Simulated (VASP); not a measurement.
# Ba2TiO4 (F-43m) in VASP: further runs, part 2 of 2

VASP 6.6.1. The steps go on from the part before.

### 3 Single point, PBE, collinear spin

This run uses another cell than the first one, of 22.36 Å³/atom.

INCAR reads:

```
ALGO = Normal
EDIFF = 1E-6
ENCUT = 600
GGA = PE
GGA_COMPAT = False
ISIF = 2
ISMEAR = 0
ISPIN = 2
LASPH = True
LCHARG = False
LMAXMIX = 4
LORBIT = 11
LREAL = False
LWAVE = False
MAGMOM = 0 0 1 0 0 0 0
NBANDS = 41
NELM = 200
PREC = Accurate
SIGMA = 0.1
```

KPOINTS reads:

```
k-points
0
Gamma
  4 4 4
```

POSCAR reads:

```
Ba2TiO4
1.0
    0.0000000000      4.2775306658      4.2775306658
    4.2775306658      0.0000000000      4.2775306658
    4.2775306658      4.2775306658      0.0000000000
Ba Ti O
2 1 4
Direct
    0.5000000000      0.5000000000      0.5000000000
    0.2500000000      0.2500000000      0.2500000000
    0.7500000000      0.7500000000      0.7500000000
    0.1009093908      0.1009093908      0.1009093908
    0.1009093908      0.1009093908      0.6972718276
    0.1009093908      0.6972718276      0.1009093908
    0.6972718276      0.1009093908      0.1009093908
```

Potentials or basis: VASP PAW PBE potentials, release 64 (Ba_sv, Ti_sv, O).

Started as:

```bash
cat potpaw_PBE.64/Ba_sv/POTCAR potpaw_PBE.64/Ti_sv/POTCAR potpaw_PBE.64/O/POTCAR > POTCAR
mpirun -np 1 vasp_std > vasp.out
```

OUTCAR:

```text
EDIFF = 1E-6
   ENCUT = 600
   GGA = PE
   ISIF = 2
   ISMEAR = 0
   ISPIN = 2
   LASPH = True
   LORBIT = 11
   LREAL = False
   NELM = 200
   PREC = Accurate

 ion  position               nearest neighbor table
   1  0.500  0.500  0.500-   2 3.70   2 3.70   2 3.70   3 3.70   3 3.70   3 3.70   3 3.70   2 3.70

   2  0.250  0.250  0.250-   5 2.21   6 2.21   7 2.21   4 2.21   1 3.70   1 3.70   1 3.70   1 3.70

   3  0.750  0.750  0.750-   1 3.70   1 3.70   1 3.70   1 3.70
   4  0.101  0.101  0.101-   2 2.21
   5  0.101  0.101  0.697-   2 2.21
   6  0.101  0.697  0.101-   2 2.21
[... 916 lines left out ...]
      4.27753      4.27753      4.27753        -0.000000     -0.000000     -0.000000
      2.13877      2.13877      2.13877        -0.000000     -0.000000     -0.000000
      6.41630      6.41630      6.41630        -0.000000     -0.000000     -0.000000
      0.86329      0.86329      0.86329        -0.634064     -0.634064     -0.634064
      3.41424      3.41424      0.86329         0.634064      0.634064     -0.634064
      3.41424      0.86329      3.41424         0.634064     -0.634064      0.634064
      0.86329      3.41424      3.41424        -0.634064      0.634064      0.634064
 -----------------------------------------------------------------------------------
    total drift:                               -0.000001     -0.000001     -0.000001

  FREE ENERGIE OF THE ION-ELECTRON SYSTEM (eV)
  ---------------------------------------------------
  free  energy   TOTEN  =       -27.7050375038 eV

  energy  without entropy=      -27.5601697525  energy(sigma->0) =      -27.63260363

 total charge

# of ion       s       p       d       tot
------------------------------------------
    1        2.004   5.579   0.246   7.829
    2        2.077   5.469   1.010   8.557
    3        2.156   5.947   1.869   9.971
    4        1.610   3.165   0.000   4.775
    5        1.610   3.165   0.000   4.775
    6        1.610   3.165   0.000   4.775
    7        1.610   3.165   0.000   4.775
--------------------------------------------------
tot         12.677  29.655   3.125  45.458

 magnetization (x)

# of ion       s       p       d       tot
------------------------------------------
    1        0.000   0.000   0.000   0.000
    2        0.000   0.000   0.000   0.000
    3        0.000   0.000  -0.000  -0.000
    4       -0.000   0.000   0.000   0.000
    5       -0.000   0.000   0.000   0.000
    6       -0.000   0.000   0.000   0.000
    7       -0.000   0.000   0.000   0.000
--------------------------------------------------
tot          0.000   0.000  -0.000   0.000
```

Run time: 7.4 min. Hardware: 1 thread of Oxide Virtual Turin-like, shared host; peak memory 0.43 GiB.

Results:

| Item | Value |
| --- | --- |
| Free energy | -27.7050 eV |
| Pressure | 1.4 GPa |
| Largest force | 1.098 eV/Å |
| Band gap on the k mesh | zero (filled and empty bands overlap) |
| Net moment | 0.00 μB per cell |
| Valence electrons inside the program's atomic spheres | Ba 7.83, 8.56; Ti 9.97; O 4.78 |

Forces in eV/Å, atoms in the order of the input:
```
Ba   0.000  0.000  0.000
Ba   0.000  0.000  0.000
Ti   0.000  0.000  0.000
O   -0.634 -0.634 -0.634
O    0.634  0.634 -0.634
O    0.634 -0.634  0.634
O   -0.634  0.634  0.634
```

Caveat: spin-orbit coupling is left out, which moves the levels of the heavy elements; forces of over 1 eV/Å act on the atoms, so gaps and moduli don't describe the material at rest.

### 4 Relaxation of cell and atoms, PBE, collinear spin

INCAR reads:

```
PREC = Accurate
ENCUT = 600
EDIFF = 1E-7
ISMEAR = 0
SIGMA = 0.1
LREAL = False
LASPH = True
NELM = 200
ALGO = Normal
ISIF = 3
LWAVE = False
LCHARG = False
ISPIN = 2
MAGMOM = 0 0 1 0 0 0 0
LORBIT = 11
LMAXMIX = 4
GGA = PE
IBRION = 2
NSW = 90
EDIFFG = -0.04
GGA_COMPAT = False
NELMIN = 4
```

KPOINTS reads:

```
Automatic mesh
0
Gamma
  4 4 4
```

POSCAR reads:

```
Ba2TiO4
1.0
    0.0000000000      3.9217415200      3.9217415200
    3.9217415200      0.0000000000      3.9217415200
    3.9217415200      3.9217415200      0.0000000000
Ba Ti O
2 1 4
Direct
    0.5000000000      0.5000000000      0.5000000000
    0.2500000000      0.2500000000      0.2500000000
    0.7500000000      0.7500000000      0.7500000000
    0.1017994300      0.1017994300      0.1017994300
    0.1017994300      0.1017994300      0.6946017000
    0.1017994300      0.6946017000      0.1017994300
    0.6946017000      0.1017994300      0.1017994300
```

Started as:

```bash
cat potpaw_PBE.64/Ba_sv/POTCAR potpaw_PBE.64/Ti_sv/POTCAR potpaw_PBE.64/O/POTCAR > POTCAR
mpirun -np 1 vasp_std > vasp.out
```

Run time: 29 min. Hardware: 1 thread of Oxide Virtual Turin-like, shared host; peak memory 0.43 GiB.

The run converged. Its results:

```
Free energy                                           : -27.8541 eV
Relaxed volume                                        : 22.16 Å³/atom
Relaxed cell                                          : a = 6.031 Å, b = 6.031 Å, c = 6.031 Å, α = 60.00°, β = 60.00°, γ = 60.00°
Space group after relaxing (to 0.1 Å)                 : F-43m (No. 216)
Energy gained by relaxing                             : 333.6 meV/atom
Ionic steps                                           : 7
Pressure after relaxing                               : 0.0 GPa
Largest force after relaxing                          : 0.004 eV/Å
Band gap on the k mesh                                : zero (filled and empty bands overlap)
Net moment                                            : 0.00 μB per cell
Valence electrons inside the program's atomic spheres : Ba 7.84, 8.42; Ti 9.96; O 4.76
```

Forces in eV/Å, atoms in the order of the input:
```
Ba   0.000  0.000  0.000
Ba   0.000  0.000  0.000
Ti   0.000  0.000  0.000
O   -0.002 -0.002 -0.002
O    0.002  0.002 -0.002
O    0.002 -0.002  0.002
O   -0.002  0.002  0.002
```

Step by step:
| step | energy change (eV) | largest force (eV/Å) | pressure (GPa) | volume (Å³) |
| --- | --- | --- | --- | --- |
| 1 | 0.0000 | 3.5764 | 22.46 | 120.63 |
| 2 | -1.9018 | 1.3442 | -3.67 | 167.92 |
| 3 | -2.2921 | 0.3555 | 1.29 | 149.52 |
| 4 | -2.2932 | 0.4496 | 0.83 | 150.80 |
| 5 | -2.3267 | 0.2175 | 0.20 | 153.61 |
| 6 | -2.3344 | 0.0572 | -0.22 | 155.84 |
| 7 | -2.3352 | 0.0036 | 0.04 | 155.09 |

Final structure:
```yaml
crystal:
  lattice:
    - [0.00000, 4.26438, 4.26438]
    - [4.26438, 0.00000, 4.26438]
    - [4.26438, 4.26438, 0.00000]
  atoms:
    - { symbol: Ba, position: [0.50000, 0.50000, 0.50000] }
    - { symbol: Ba, position: [0.25000, 0.25000, 0.25000] }
    - { symbol: Ti, position: [0.75000, 0.75000, 0.75000] }
    - { symbol: O, position: [0.09538, 0.09538, 0.09538] }
    - { symbol: O, position: [0.09538, 0.09538, 0.71385] }
    - { symbol: O, position: [0.09538, 0.71385, 0.09538] }
    - { symbol: O, position: [0.71385, 0.09538, 0.09538] }
```

Levels at points of the mesh, in eV from the Fermi level:
Spin up:
```tsv
k point	band 24	band 25	band 26	band 27	band 28	band 29	band 30	band 31	band 32	band 33
(0.00, 0.00, 0.00)	-0.49	-0.49	-0.49	-0.48	-0.48	-0.48	0.08	0.08	0.08	0.33
(0.50, 0.00, 0.00)	-1.12	-0.55	-0.48	-0.14	-0.14	-0.07	0.20	0.20	0.35	0.35
(0.50, 0.50, 0.00)	-0.79	-0.79	-0.54	0.01	0.01	0.04	0.11	0.32	0.32	0.44
```
Spin down:
| k point | band 26 | band 27 | band 28 | band 29 | band 30 | band 31 |
| --- | --- | --- | --- | --- | --- | --- |
| (0.00, 0.00, 0.00) | -0.49 | -0.48 | -0.48 | -0.48 | 0.08 | 0.08 |
| (0.50, 0.00, 0.00) | -0.48 | -0.14 | -0.14 | -0.07 | 0.20 | 0.20 |
| (0.50, 0.50, 0.00) | -0.54 | 0.01 | 0.01 | 0.04 | 0.11 | 0.32 |

Caveat: the volume moved by over 15 % at a fixed basis, so the end points are rough; spin-orbit coupling is left out, which moves the levels of the heavy elements.

### 5 Summary

```tsv
task	cell	gap on the mesh (eV)	pressure (GPa)	moment (μB)	largest force (eV/Å)
single point	a = 5.546 Å, angles 60.0°, 7 atoms, atomic positions A	none	22.1	0.00	3.71
single point	a = 6.049 Å, angles 60.0°, 7 atoms, atomic positions B	none	1.4	0.00	1.10
relaxation of cell and atoms	relaxed from a = 5.546 Å, angles 60.0°, 7 atoms, atomic positions A	none	0.0	0.00	-
```

Alike in all rows: level PBE; potentials or basis VASP PAW PBE potentials, release 64 (Ba_sv, Ti_sv, O); spin collinear; k mesh 4 × 4 × 4; cutoff (eV) 600; smearing gaussian 0.1 eV.

Caveats: spin-orbit coupling is left out, which moves the levels of the heavy elements; forces of over 1 eV/Å act on the atoms, so gaps and moduli don't describe the material at rest (at least some runs); the cell stands under pressure (at least some runs); the volume moved by over 15 % at a fixed basis, so the end points are rough (at least some runs).

Absolute energies hang on the potentials; compare differences alone.
